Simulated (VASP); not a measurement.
# Sr2AlO (P4/mmm) in VASP: a series of runs

Runs on Sr2AlO. Level: PBE. Tasks: single point.

Program: VASP 6.6.1. These are calculated values, not measurements. Logs are shortened: lines on timing, memory, paths and dates and some standing lists are left out, and cuts for length are marked.

### 1 The cell of the first run

It takes space group P4/mmm (No. 123, tetragonal). The conventional cell has a = 3.646 Å, b = 3.646 Å, c = 8.865 Å, α = 90.00°, β = 90.00°, γ = 90.00°. Within 3.0 Å of Sr (site symmetry 4mm) lie 1 O at 2.29 Å. Al (site symmetry 4/mmm) has 4 O at 2.58 Å and 8 Sr at 3.45 Å within 3.5 Å. Within 3.0 Å of O (site symmetry 4/mmm) lie 2 Sr at 2.29 Å and 4 Al at 2.58 Å.

The cell was generated, and may not be a known phase.

### 2 Single point, PBE

INCAR

```
SYSTEM = Sr2AlO
PREC     = Accurate       ! precision mode
ENCUT    = 600            ! plane-wave cutoff, eV
EDIFF    = 1E-6           ! SCF threshold, eV
ISMEAR   = 0              ! smearing method
SIGMA    = 0.2            ! smearing width, eV
LREAL    = .False.        ! projectors in reciprocal space
LASPH    = .True.         ! aspherical terms in the spheres
NELM     = 120            ! most SCF steps
ALGO     = Normal         ! electronic algorithm
ISIF     = 2              ! what is computed and relaxed
LWAVE    = .False.        ! write WAVECAR
LCHARG   = .True.         ! write CHGCAR
GGA      = PE             ! functional
LELF     = .True.         ! ELF
LVHAR    = .True.       
NBANDS   = 22             ! bands
GGA_COMPAT= .False.
```

KPOINTS

```
Automatic mesh
0
Gamma
  5 5 3
  0 0 0
```

POSCAR

```
Sr2AlO
1.0
    3.6460097162      0.0000000000      0.0000000000
    0.0000000000      3.6460097162      0.0000000000
    0.0000000000      0.0000000000      8.8648154399
Sr Al O
2 1 1
Direct
    0.5000000000      0.5000000000      0.2421102313
    0.5000000000      0.5000000000      0.7578897687
    0.0000000000      0.0000000000      0.5000000000
    0.5000000000      0.5000000000      0.5000000000
```

Potentials or basis: VASP PAW PBE potentials, release 64 (Sr_sv, Al, O).

Launch:

```bash
$ cat potpaw_PBE.64/Sr_sv/POTCAR potpaw_PBE.64/Al/POTCAR potpaw_PBE.64/O/POTCAR > POTCAR
$ mpirun -np 1 vasp_std > vasp.out
```

OUTCAR:

```text
SYSTEM = Sr2AlO
   PREC = Accurate
   ENCUT = 600
   EDIFF = 1E-6
   ISMEAR = 0
   LREAL = .False.
   LASPH = .True.
   NELM = 120
   ISIF = 2
   GGA = PE

 ion  position               nearest neighbor table
   1  0.500  0.500  0.242-   4 2.29   3 3.45   3 3.45   3 3.45   3 3.45   2 4.29   2 4.57
   2  0.500  0.500  0.758-   4 2.29   3 3.45   3 3.45   3 3.45   3 3.45   1 4.29   1 4.57
   3  0.000  0.000  0.500-   4 2.58   4 2.58   4 2.58   4 2.58   2 3.45   2 3.45   1 3.45   2 3.45
                             1 3.45   1 3.45   2 3.45   1 3.45
   4  0.500  0.500  0.500-   1 2.29   2 2.29   3 2.58   3 2.58   3 2.58   3 2.58

  LATTYP: Found a simple tetragonal cell.
 ALAT       =     3.6460097162
 C/A-ratio  =     2.4313746067

  Lattice vectors:

 A1 = (   3.6460097162,   0.0000000000,   0.0000000000)
 A2 = (   0.0000000000,   3.6460097162,   0.0000000000)
 A3 = (   0.0000000000,   0.0000000000,   8.8648154399)

Analysis of symmetry for initial positions (statically):
=====================================================================
 Subroutine PRICEL returns:
 Original cell was already a primitive cell.

 Routine SETGRP: Setting up the symmetry group for a
 simple tetragonal supercell.

 Subroutine GETGRP returns: Found 16 space group operations
 (whereof 16 operations were pure point group operations)
 out of a pool of 16 trial point group operations.

The static configuration has the point symmetry D_4h.

Analysis of symmetry for dynamics (positions and initial velocities):
=====================================================================
 Subroutine PRICEL returns:
 Original cell was already a primitive cell.

 Routine SETGRP: Setting up the symmetry group for a
 simple tetragonal supercell.

 Subroutine GETGRP returns: Found 16 space group operations
 (whereof 16 operations were pure point group operations)
 out of a pool of 16 trial point group operations.

The dynamic configuration has the point symmetry D_4h.

 Subroutine INISYM returns: Found 16 space group operations
 (whereof 16 operations are pure point group operations),
 and found     1 'primitive' translations

----------------------------------------------------------------------------------------

                                     Primitive cell

  volume of cell :     117.8434

  direct lattice vectors                    reciprocal lattice vectors
     3.646009716  0.000000000  0.000000000     0.274272445  0.000000000  0.000000000
     0.000000000  3.646009716  0.000000000     0.000000000  0.274272445  0.000000000
     0.000000000  0.000000000  8.864815440     0.000000000  0.000000000  0.112805507

  length of vectors
     3.646009716  3.646009716  8.864815440     0.274272445  0.274272445  0.112805507

  position of ions in fractional coordinates (direct lattice)
     0.500000000  0.500000000  0.242110231
     0.500000000  0.500000000  0.757889769
     0.000000000  0.000000000  0.500000000
     0.500000000  0.500000000  0.500000000

  ion indices of the primitive-cell ions
   primitive index   ion index
                 1           1
                 2           2
                 3           3
                 4           4

----------------------------------------------------------------------------------------

 KPOINTS: Automatic mesh

Automatic generation of k-mesh.
 Grid dimensions read from file:
 generate k-points for:    5    5    3

 Generating k-lattice:

  Cartesian coordinates                     Fractional coordinates (reciprocal lattice)
     0.054854489  0.000000000  0.000000000     0.200000000  0.000000000  0.000000000
     0.000000000  0.054854489  0.000000000     0.000000000  0.200000000  0.000000000
     0.000000000  0.000000000  0.037601836     0.000000000  0.000000000  0.333333333

  Length of vectors
     0.054854489  0.054854489  0.037601836

  Shift w.r.t. Gamma in fractional coordinates (k-lattice)
     0.000000000  0.000000000  0.000000000

 Subroutine IBZKPT returns following result:
 ===========================================

 Found     12 irreducible k-points:

 Following reciprocal coordinates:
            Coordinates               Weight
  0.000000  0.000000  0.000000      1.000000
  0.200000  0.000000  0.000000      4.000000
  0.400000  0.000000  0.000000      4.000000
  0.200000  0.200000  0.000000      4.000000
  0.400000  0.200000  0.000000      8.000000
  0.400000  0.400000  0.000000      4.000000
  0.000000  0.000000  0.333333      2.000000
  0.200000  0.000000  0.333333      8.000000
  0.400000  0.000000  0.333333      8.000000
  0.200000  0.200000  0.333333      8.000000
  0.400000  0.200000  0.333333     16.000000
  0.400000  0.400000  0.333333      8.000000
   k-points           NKPTS =     12   k-points in BZ     NKDIM =     12   number of bands    NBANDS=     22
   number of dos      NEDOS =    301   number of ions     NIONS =      4
   total plane-waves  NPLWV =  64800
   dimension x,y,z NGX =    30 NGY =   30 NGZ =   72
   dimension x,y,z NGXF=    60 NGYF=   60 NGZF=  144
   ions per type =               2   1   1
   NGX,Y,Z   is equivalent  to a cutoff of  13.68, 13.68, 13.50 a.u.
   NGXF,Y,Z  is equivalent  to a cutoff of  27.36, 27.36, 27.00 a.u.
 SYSTEM =  Sr2AlO
   PREC   = accura    normal or accurate (medium, high low for compatibility)
   ISTART =      0    job   : 0-new  1-cont  2-samecut
   ICHARG =      2    charge: 1-file 2-atom 10-const
   ISPIN  =      1    spin polarized calculation?
   LNONCOLLINEAR =      F non collinear calculations
   LSORBIT =      F    spin-orbit coupling
   LASPH  =      T    aspherical Exc in radial PAW
   ENCUT  =  600.0 eV  44.10 Ry    6.64 a.u.   7.28  7.28 17.71*2*pi/ulx,y,z
   NELM   =    120;   NELMIN=  2; NELMDL= -5     # of ELM steps
   EDIFF  = 0.1E-05   stopping-criterion for ELM
   LREAL  =      F    real-space projection
   EDIFFG = 0.1E-04   stopping-criterion for IOM
   NSW    =      0    number of steps for IOM
   IBRION =     -1    ionic relax: 0-MD 1-quasi-New 2-CG
   NFREE  =      0    steps in history (QN), initial steepest desc. (CG)
   ISIF   =      2    stress and relaxation
   ISYM   =      2    0-nonsym 1-usesym 2-fastsym
   POTIM  = 0.5000    time-step for ionic-motion
   TEBEG  =    0.0;   TEEND  =   0.0 temperature during run
   PSTRESS=    0.0 pullay stress
   NELECT =      29.0000    total number of electrons
   NUPDOWN=      -1.0000    fix difference up-down
   EMIN   =  10.00;   EMAX   =-10.00  energy-range for DOS
   EFERMI =   0.00;   METHOD = LEGACY
   ISMEAR =     0;   SIGMA  =   0.20  broadening in eV -4-tet -1-fermi 0-gaus
   EFERMI_NEDOS =   21; number of points for ismear=-14 and -15
   IALGO  =     38    algorithm
   IMIX   =      4    mixing-type and parameters
     AMIX     =   0.40;   BMIX     =  1.00
     AMIX_MAG =   1.60;   BMIX_MAG =  1.00
  volume/ion in A,a.u.               =      29.46       198.81
  Fermi-wavevector in a.u.,A,eV,Ry     =   1.025902  1.938673 14.319780  1.052474
  Thomas-Fermi vector in A             =   2.159766
   LORBIT       =      0    0 simple, 1 ext, 2 COOP (PROOUT), +10 PAW based schemes
   GGA     = PE    functional components
   LHFCALC =     F    Hartree Fock is set to
   AEXX    =    0.0000 exact exchange contribution
   IVDW    =     0    specifies the selected vdW correction
   LEPSILON=     F    determine dielectric tensor
   LRPA    =     F    only Hartree local field effects (RPA)
 non-spin polarized calculation
 Gauss-broadening in eV      SIGMA  =   0.20
  energy-cutoff  :      600.00
  volume of cell :      117.84
 maximum number of plane-waves:      3954
 NGX is ok and might be reduce to    30

 number of electron      28.9999992 magnetization

 Free energy of the ion-electron system (eV)
  ---------------------------------------------------
  ext. energy  EPLUGINS =         0.00000000
  ---------------------------------------------------
  free energy    TOTEN  =       -14.92778337 eV

  energy without entropy =      -14.88851265  energy(sigma->0) =      -14.90814801

 E-fermi :   2.7351     XC(G=0):  -8.2984

 val. band max:        2.7349887606   @ k =   0.4000   0.0000   0.0000
 cond. band min:       2.8600971487   @ k =   0.4000   0.2000   0.0000
 fundamental gap:      0.1251083881
 Fermi energy:         2.7351469442

 k-point     1 :       0.0000    0.0000    0.0000
  band No.  band energies     occupation
      1     -32.9973      2.00000
      2     -32.9904      2.00000
      3     -16.5854      2.00000
      4     -15.0520      2.00000
      5     -14.8799      2.00000
      6     -14.8799      2.00000
[... 14 lines left out ...]
     21       7.7104      0.00000
     22       7.7929      0.00000

 k-point     2 :       0.2000    0.0000    0.0000
  band No.  band energies     occupation
      1     -32.9845      2.00000
      2     -32.9777      2.00000
      3     -16.5461      2.00000
      4     -15.0538      2.00000
      5     -15.0427      2.00000
      6     -15.0298      2.00000
[... 14 lines left out ...]
     21       7.2029      0.00000
     22       7.7367      0.00000

 k-point     3 :       0.4000    0.0000    0.0000
  band No.  band energies     occupation
      1     -32.9637      2.00000
      2     -32.9571      2.00000
      3     -16.4806      2.00000
      4     -15.3212      2.00000
      5     -15.3022      2.00000
      6     -14.9997      2.00000
[... 14 lines left out ...]
     21       6.0677      0.00000
     22       6.8020      0.00000
[... 176 lines left out ...]
 k-point    11 :       0.4000    0.2000    0.3333
  band No.  band energies     occupation
      1     -32.9499      2.00000
      2     -32.9462      2.00000
      3     -16.4366      2.00000
      4     -15.2925      2.00000
      5     -15.2829      2.00000
      6     -15.0188      2.00000
[... 14 lines left out ...]
     21       6.2848      0.00000
     22       6.6160      0.00000

 k-point    12 :       0.4000    0.4000    0.3333
  band No.  band energies     occupation
      1     -32.9297      2.00000
      2     -32.9261      2.00000
      3     -16.3841      2.00000
      4     -15.2553      2.00000
      5     -15.2493      2.00000
      6     -15.2469      2.00000
[... 14 lines left out ...]
     21       6.1164      0.00000
     22       6.7365      0.00000

------------------------ aborting loop because EDIFF is reached ----------------------------------------

  FORCE on cell =-STRESS in cart. coord.  units (eV):
  Direction    XX          YY          ZZ          XY          YZ          ZX
  --------------------------------------------------------------------------------------
  -------------------------------------------------------------------------------------
  Total        0.0786734      0.0786734      0.6949792      0.0000000     -0.0000000      0.0000000
  in kB        1.0696289      1.0696289      9.4488084      0.0000000     -0.0000000      0.0000000
  external PRESSURE =       3.8626887 kB  Pullay stress =       0.0000000 kB

 VOLUME and BASIS-vectors are now :
 -----------------------------------------------------------------------------
  energy-cutoff  :      600.00
  volume of cell :      117.84
      direct lattice vectors                 reciprocal lattice vectors
     3.646009716  0.000000000  0.000000000     0.274272445  0.000000000  0.000000000
     0.000000000  3.646009716  0.000000000     0.000000000  0.274272445  0.000000000
     0.000000000  0.000000000  8.864815440     0.000000000  0.000000000  0.112805507

 POSITION                                       TOTAL-FORCE (eV/Angst)
 -----------------------------------------------------------------------------------
      1.82300      1.82300      2.14626         0.000000      0.000000     -0.152856
      1.82300      1.82300      6.71855         0.000000      0.000000      0.152856
      0.00000      0.00000      4.43241         0.000000      0.000000      0.000000
      1.82300      1.82300      4.43241         0.000000      0.000000      0.000000
 -----------------------------------------------------------------------------------
    total drift:                                0.000000      0.000000      0.000000

  FREE ENERGIE OF THE ION-ELECTRON SYSTEM (eV)
  ---------------------------------------------------
  free  energy   TOTEN  =       -14.9277833695 eV

  energy  without entropy=      -14.8885126491  energy(sigma->0) =      -14.90814801
```

Run time: 34 s. Hardware: 1 thread of Intel Xeon 8481C, shared host; peak memory 0.26 GiB.

What came out:

```
Free energy            : -14.9278 eV
Pressure               : 0.4 GPa
Largest force          : 0.153 eV/Å
Band gap on the k mesh : zero (an odd number of electrons rules out a gap without spin polarisation)
```

Forces on the atoms (eV/Å):
```
Sr   0.000  0.000 -0.153
Sr   0.000  0.000  0.153
Al   0.000  0.000  0.000
O    0.000  0.000  0.000
```

Levels at points of the mesh, in eV from the Fermi level:
```csv
k point,band 11,band 12,band 13,band 14,band 15,band 16,band 17,band 18,band 19,band 20
"(0.00, 0.00, 0.00)",-3.95,-3.69,-3.69,-1.97,-1.68,1.13,1.53,1.67,3.42,4.98
```

### 3 Single point, PBE

This run uses another cell than the first one, of 36.60 Å³/atom.

INCAR: that of step 2 with these lines changed.

```diff
@@ -12,6 +12,4 @@
 LWAVE    = .False.        ! write WAVECAR
-LCHARG   = .True.         ! write CHGCAR
+LCHARG   = .False.        ! write CHGCAR
 GGA      = PE             ! functional
-LELF     = .True.         ! ELF
-LVHAR    = .True.       
 NBANDS   = 22             ! bands
```

KPOINTS

```
Automatic mesh
0
Gamma
  5 5 4
  0 0 0
```

POSCAR

```
Sr2AlO
1.0
    5.0813095897      0.0000000000      0.0000000000
    0.0000000000      5.0813095897      0.0000000000
    0.0000000000      0.0000000000      5.6694338271
Sr Al O
2 1 1
Direct
    0.5000000000      0.5000000000      0.5000000000
    0.0000000000      0.0000000000      0.5000000000
    0.5000000000      0.5000000000      0.0000000000
    0.0000000000      0.0000000000      0.0000000000
```

Potentials or basis: VASP PAW PBE potentials, release 64 (Sr_sv, Al, O).

Launch:

```bash
$ cat potpaw_PBE.64/Sr_sv/POTCAR potpaw_PBE.64/Al/POTCAR potpaw_PBE.64/O/POTCAR > POTCAR
$ mpirun -np 1 vasp_std > vasp.out
```

Run time: 72 s. Hardware: 1 thread of Intel Xeon 8481C, shared host; peak memory 0.32 GiB.

It converged, with:

```yaml
Free_energy: -9.8861 eV
Pressure: 0.2 GPa
Band_gap_on_the_k_mesh: zero (an odd number of electrons rules out a gap without spin polarisation)
```

Stress tensor (GPa, compression positive):
```
 0.35  0.00  0.00
 0.00  0.35  0.00
 0.00  0.00 -0.11
```

Levels at points of the mesh, in eV from the Fermi level:
```
           k point  band 11  band 12  band 13  band 14  band 15  band 16  band 17  band 18  band 19  band 20
(0.00, 0.00, 0.00)    -1.43    -1.26    -1.13    -1.13    -0.35     1.02     1.10     1.90     1.90     2.12
(0.00, 0.00, 0.50)    -2.81    -1.32    -1.31    -1.31    -0.24    -0.16     1.06     1.06     1.06     4.48
```

The gap in the log of VASP goes by the Fermi energy; the results here count the filled bands.